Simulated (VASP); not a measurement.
# NaCaSCl (an interface model) in VASP: single point with PBE

Aim: the single point of NaCaSCl (an interface model) with PBE.

Program: VASP 6.6.1. These are calculated values, not measurements. Logs are shortened: lines on timing, memory, paths and dates and some standing lists are left out, and cuts for length are marked.

### 1 The cell of the first run

The cell holds layers of an interface, 8 atoms: a = 4.033 Å, b = 4.033 Å, c = 11.400 Å, α = 90.00°, β = 90.00°, γ = 90.00°.

### 2 Single point, PBE

Input file INCAR:

```
SYSTEM = NaCaSCl
PREC = Accurate
ENCUT = 400
EDIFF = 1E-6
ISMEAR = 0
SIGMA = 0.05
LREAL = .False.
LASPH = .True.
NELM = 120
ALGO = Normal
ISIF = 2
LWAVE = .False.
LCHARG = .True.
GGA = PE
LELF = .True.
LVHAR = .True.
NBANDS = 40
GGA_COMPAT = .False.
```

Input file KPOINTS:

```
Automatic mesh
0
Gamma
  8 8 4
  0 0 0
```

Input file POSCAR:

```
NaCaSCl
1.0
    4.0331831079      0.0000000000      0.0000000000
    0.0000000000      4.0331831079      0.0000000000
    0.0000000000      0.0000000000     11.3997849144
Ca S Na Cl
2 2 2 2
Direct
    0.0000000000      0.0000000000      0.0000000000
    0.5000000000      0.5000000000      0.2506023880
    0.5000000000      0.5000000000      0.0000000000
    0.0000000000      0.0000000000      0.2506023880
    0.0000000000      0.0000000000      0.5012047759
    0.5000000000      0.5000000000      0.7506023880
    0.5000000000      0.5000000000      0.5012047759
    0.0000000000      0.0000000000      0.7506023880
```

Potentials or basis: VASP PAW PBE potentials, release 64 (Ca_sv, S, Na_pv, Cl).

Command:

```
$ cat potpaw_PBE.64/Ca_sv/POTCAR potpaw_PBE.64/S/POTCAR potpaw_PBE.64/Na_pv/POTCAR potpaw_PBE.64/Cl/POTCAR > POTCAR
$ mpirun -np 1 vasp_std > vasp.out
```

OUTCAR:

```text
SYSTEM = NaCaSCl
   PREC = Accurate
   ENCUT = 400
   EDIFF = 1E-6
   ISMEAR = 0
   LREAL = .False.
   LASPH = .True.
   NELM = 120
   ISIF = 2
   GGA = PE

 ion  position               nearest neighbor table
   1  0.000  0.000  0.000-   8 2.84   3 2.85   3 2.85   3 2.85   3 2.85   4 2.86
   2  0.500  0.500  0.251-   4 2.85   4 2.85   4 2.85   4 2.85   7 2.86   3 2.86
   3  0.500  0.500  0.000-   1 2.85   1 2.85   1 2.85   1 2.85   2 2.86
   4  0.000  0.000  0.251-   2 2.85   2 2.85   2 2.85   2 2.85   1 2.86
   5  0.000  0.000  0.501-
   6  0.500  0.500  0.751-
   7  0.500  0.500  0.501-   2 2.86
   8  0.000  0.000  0.751-   1 2.84

  LATTYP: Found a simple tetragonal cell.
 ALAT       =     4.0331831079
 C/A-ratio  =     2.8264982297

  Lattice vectors:

 A1 = (   4.0331831079,   0.0000000000,   0.0000000000)
 A2 = (   0.0000000000,   4.0331831079,   0.0000000000)
 A3 = (   0.0000000000,   0.0000000000,  11.3997849144)

Analysis of symmetry for initial positions (statically):
=====================================================================
 Subroutine PRICEL returns:
 Original cell was already a primitive cell.

 Routine SETGRP: Setting up the symmetry group for a
 simple tetragonal supercell.

 Subroutine GETGRP returns: Found  8 space group operations
 (whereof  8 operations were pure point group operations)
 out of a pool of 16 trial point group operations.

The static configuration has the point symmetry C_4v.

Analysis of symmetry for dynamics (positions and initial velocities):
=====================================================================
 Subroutine PRICEL returns:
 Original cell was already a primitive cell.

 Routine SETGRP: Setting up the symmetry group for a
 simple tetragonal supercell.

 Subroutine GETGRP returns: Found  8 space group operations
 (whereof  8 operations were pure point group operations)
 out of a pool of 16 trial point group operations.

The dynamic configuration has the point symmetry C_4v.

 Subroutine INISYM returns: Found  8 space group operations
 (whereof  8 operations are pure point group operations),
 and found     1 'primitive' translations

----------------------------------------------------------------------------------------

                                     Primitive cell

  volume of cell :     185.4354

  direct lattice vectors                    reciprocal lattice vectors
     4.033183108  0.000000000  0.000000000     0.247943119  0.000000000  0.000000000
     0.000000000  4.033183108  0.000000000     0.000000000  0.247943119  0.000000000
     0.000000000  0.000000000 11.399784914     0.000000000  0.000000000  0.087720953

  length of vectors
     4.033183108  4.033183108 11.399784914     0.247943119  0.247943119  0.087720953

  position of ions in fractional coordinates (direct lattice)
     0.000000000  0.000000000  0.000000000
     0.500000000  0.500000000  0.250602388
     0.500000000  0.500000000  0.000000000
     0.000000000  0.000000000  0.250602388
     0.000000000  0.000000000  0.501204776
     0.500000000  0.500000000  0.750602388
     0.500000000  0.500000000  0.501204776
     0.000000000  0.000000000  0.750602388

  ion indices of the primitive-cell ions
   primitive index   ion index
                 1           1
                 2           2
                 3           3
                 4           4
                 5           5
                 6           6
                 7           7
                 8           8

----------------------------------------------------------------------------------------

 KPOINTS: Automatic mesh

Automatic generation of k-mesh.
 Grid dimensions read from file:
 generate k-points for:    8    8    4

 Generating k-lattice:

  Cartesian coordinates                     Fractional coordinates (reciprocal lattice)
     0.030992890  0.000000000  0.000000000     0.125000000  0.000000000  0.000000000
     0.000000000  0.030992890  0.000000000     0.000000000  0.125000000  0.000000000
     0.000000000  0.000000000  0.021930238     0.000000000  0.000000000  0.250000000

  Length of vectors
     0.030992890  0.030992890  0.021930238

  Shift w.r.t. Gamma in fractional coordinates (k-lattice)
     0.000000000  0.000000000  0.000000000

 Subroutine IBZKPT returns following result:
 ===========================================

 Found     45 irreducible k-points:

 Following reciprocal coordinates:
            Coordinates               Weight
  0.000000  0.000000  0.000000      1.000000
  0.125000  0.000000  0.000000      4.000000
  0.250000  0.000000  0.000000      4.000000
  0.375000  0.000000  0.000000      4.000000
  0.500000  0.000000  0.000000      2.000000
  0.125000  0.125000  0.000000      4.000000
[... 16 lines left out ...]
  0.375000  0.125000  0.250000     16.000000
  0.500000  0.125000  0.250000      8.000000
 [... further k-points ...]
   k-points           NKPTS =     45   k-points in BZ     NKDIM =     45   number of bands    NBANDS=     40
   number of dos      NEDOS =    301   number of ions     NIONS =      8
   total plane-waves  NPLWV =  62720
   dimension x,y,z NGX =    28 NGY =   28 NGZ =   80
   dimension x,y,z NGXF=    56 NGYF=   56 NGZF=  160
   ions per type =               2   2   2   2
   NGX,Y,Z   is equivalent  to a cutoff of  11.54, 11.54, 11.67 a.u.
   NGXF,Y,Z  is equivalent  to a cutoff of  23.08, 23.08, 23.33 a.u.
 SYSTEM =  NaCaSCl
   PREC   = accura    normal or accurate (medium, high low for compatibility)
   ISTART =      0    job   : 0-new  1-cont  2-samecut
   ICHARG =      2    charge: 1-file 2-atom 10-const
   ISPIN  =      1    spin polarized calculation?
   LNONCOLLINEAR =      F non collinear calculations
   LSORBIT =      F    spin-orbit coupling
   LASPH  =      T    aspherical Exc in radial PAW
   ENCUT  =  400.0 eV  29.40 Ry    5.42 a.u.   6.58  6.58 18.59*2*pi/ulx,y,z
   NELM   =    120;   NELMIN=  2; NELMDL= -5     # of ELM steps
   EDIFF  = 0.1E-05   stopping-criterion for ELM
   LREAL  =      F    real-space projection
   EDIFFG = 0.1E-04   stopping-criterion for IOM
   NSW    =      0    number of steps for IOM
   IBRION =     -1    ionic relax: 0-MD 1-quasi-New 2-CG
   NFREE  =      0    steps in history (QN), initial steepest desc. (CG)
   ISIF   =      2    stress and relaxation
   ISYM   =      2    0-nonsym 1-usesym 2-fastsym
   POTIM  = 0.5000    time-step for ionic-motion
   TEBEG  =    0.0;   TEEND  =   0.0 temperature during run
   PSTRESS=    0.0 pullay stress
   NELECT =      60.0000    total number of electrons
   NUPDOWN=      -1.0000    fix difference up-down
   EMIN   =  10.00;   EMAX   =-10.00  energy-range for DOS
   EFERMI =   0.00;   METHOD = LEGACY
   ISMEAR =     0;   SIGMA  =   0.05  broadening in eV -4-tet -1-fermi 0-gaus
   EFERMI_NEDOS =   21; number of points for ismear=-14 and -15
   IALGO  =     38    algorithm
   IMIX   =      4    mixing-type and parameters
     AMIX     =   0.40;   BMIX     =  1.00
     AMIX_MAG =   1.60;   BMIX_MAG =  1.00
  volume/ion in A,a.u.               =      23.18       156.42
  Fermi-wavevector in a.u.,A,eV,Ry     =   1.123900  2.123863 17.186221  1.263152
  Thomas-Fermi vector in A             =   2.260569
   LORBIT       =      0    0 simple, 1 ext, 2 COOP (PROOUT), +10 PAW based schemes
   GGA     = PE    functional components
   LHFCALC =     F    Hartree Fock is set to
   AEXX    =    0.0000 exact exchange contribution
   IVDW    =     0    specifies the selected vdW correction
   LEPSILON=     F    determine dielectric tensor
   LRPA    =     F    only Hartree local field effects (RPA)
 non-spin polarized calculation
 Gauss-broadening in eV      SIGMA  =   0.05
  energy-cutoff  :      400.00
  volume of cell :      185.44
 maximum number of plane-waves:      3413
 NGX is ok and might be reduce to    28
   NGX = 13   NGY = 13   NGZ = 37

 number of electron      59.9999969 magnetization

 Free energy of the ion-electron system (eV)
  ---------------------------------------------------
  ext. energy  EPLUGINS =         0.00000000
  ---------------------------------------------------
  free energy    TOTEN  =       -34.08859650 eV

  energy without entropy =      -34.08859650  energy(sigma->0) =      -34.08859650

 E-fermi :   2.3206     XC(G=0):  -8.6770

 val. band max:        1.9664645268   @ k =   0.0000   0.0000   0.0000
 cond. band min:       4.7740960555   @ k =   0.0000   0.0000   0.0000
 fundamental gap:      2.8076315287
 Fermi energy:         2.3206113924

 k-point     1 :       0.0000    0.0000    0.0000
  band No.  band energies     occupation
      1     -37.2920      2.00000
      2     -37.2822      2.00000
      3     -21.0288      2.00000
      4     -21.0288      2.00000
      5     -21.0210      2.00000
      6     -21.0210      2.00000
[... 32 lines left out ...]
     39       7.3789      0.00000
     40       7.7793      0.00000

 k-point     2 :       0.1250    0.0000    0.0000
  band No.  band energies     occupation
      1     -37.2913      2.00000
      2     -37.2818      2.00000
      3     -21.0310      2.00000
      4     -21.0285      2.00000
      5     -21.0235      2.00000
      6     -21.0207      2.00000
[... 32 lines left out ...]
     39       7.6686      0.00000
     40       8.0732      0.00000

 k-point     3 :       0.2500    0.0000    0.0000
  band No.  band energies     occupation
      1     -37.2895      2.00000
      2     -37.2810      2.00000
      3     -21.0362      2.00000
      4     -21.0292      2.00000
      5     -21.0277      2.00000
      6     -21.0203      2.00000
[... 853 lines left out ...]
  band No.  band energies     occupation
      1     -37.2871      2.00000
      2     -37.2797      2.00000
      3     -21.0405      2.00000
      4     -21.0339      2.00000
      5     -21.0284      2.00000
      6     -21.0214      2.00000
[... 32 lines left out ...]
     39       8.3401      0.00000
     40       8.4754      0.00000

 k-point    24 :       0.5000    0.1250    0.2500
  band No.  band energies     occupation
      1     -37.2863      2.00000
      2     -37.2794      2.00000
      3     -21.0424      2.00000
      4     -21.0359      2.00000
      5     -21.0281      2.00000
      6     -21.0211      2.00000
[... 32 lines left out ...]
     39       8.3252      0.00000
     40       8.3254      0.00000

 [... further k-points ...]

------------------------ aborting loop because EDIFF is reached ----------------------------------------

  FORCE on cell =-STRESS in cart. coord.  units (eV):
  Direction    XX          YY          ZZ          XY          YZ          ZX
  --------------------------------------------------------------------------------------
  -------------------------------------------------------------------------------------
  Total       -0.1903637     -0.1903637      0.2487909      0.0000000      0.0000000      0.0000000
  in kB       -1.6447587     -1.6447587      2.1495747      0.0000000      0.0000000      0.0000000
  external PRESSURE =      -0.3799809 kB  Pullay stress =       0.0000000 kB

 VOLUME and BASIS-vectors are now :
 -----------------------------------------------------------------------------
  energy-cutoff  :      400.00
  volume of cell :      185.44
      direct lattice vectors                 reciprocal lattice vectors
     4.033183108  0.000000000  0.000000000     0.247943119  0.000000000  0.000000000
     0.000000000  4.033183108  0.000000000     0.000000000  0.247943119  0.000000000
     0.000000000  0.000000000 11.399784914     0.000000000  0.000000000  0.087720953

 POSITION                                       TOTAL-FORCE (eV/Angst)
 -----------------------------------------------------------------------------------
      0.00000      0.00000      0.00000         0.000000      0.000000      0.260963
      2.01659      2.01659      2.85681         0.000000     -0.000000     -0.241466
      2.01659      2.01659      0.00000         0.000000      0.000000     -0.070772
      0.00000      0.00000      2.85681         0.000000      0.000000      0.091222
      0.00000      0.00000      5.71363        -0.000000      0.000000     -0.122136
      2.01659      2.01659      8.55671         0.000000     -0.000000      0.106436
      2.01659      2.01659      5.71363         0.000000      0.000000      0.156619
      0.00000      0.00000      8.55671         0.000000      0.000000     -0.180865
 -----------------------------------------------------------------------------------
    total drift:                                0.000000      0.000000     -0.000650

  FREE ENERGIE OF THE ION-ELECTRON SYSTEM (eV)
  ---------------------------------------------------
  free  energy   TOTEN  =       -34.0885964991 eV

  energy  without entropy=      -34.0885964991  energy(sigma->0) =      -34.08859650
```

It took 6.3 min on 1 thread of Intel Xeon 8259CL, shared host; peak memory 0.37 GiB.

Results:

```yaml
Free_energy: -34.0886 eV
Pressure: 0.0 GPa
Largest_force: 0.261 eV/Å
Band_gap_on_the_k_mesh: 2.81 eV
```

Forces in eV/Å, atoms in the order of the input:
```
Ca   0.000  0.000  0.261
Ca   0.000  0.000 -0.241
S    0.000  0.000 -0.071
S    0.000  0.000  0.091
Na   0.000  0.000 -0.122
Na   0.000  0.000  0.106
Cl   0.000  0.000  0.157
Cl   0.000  0.000 -0.181
```
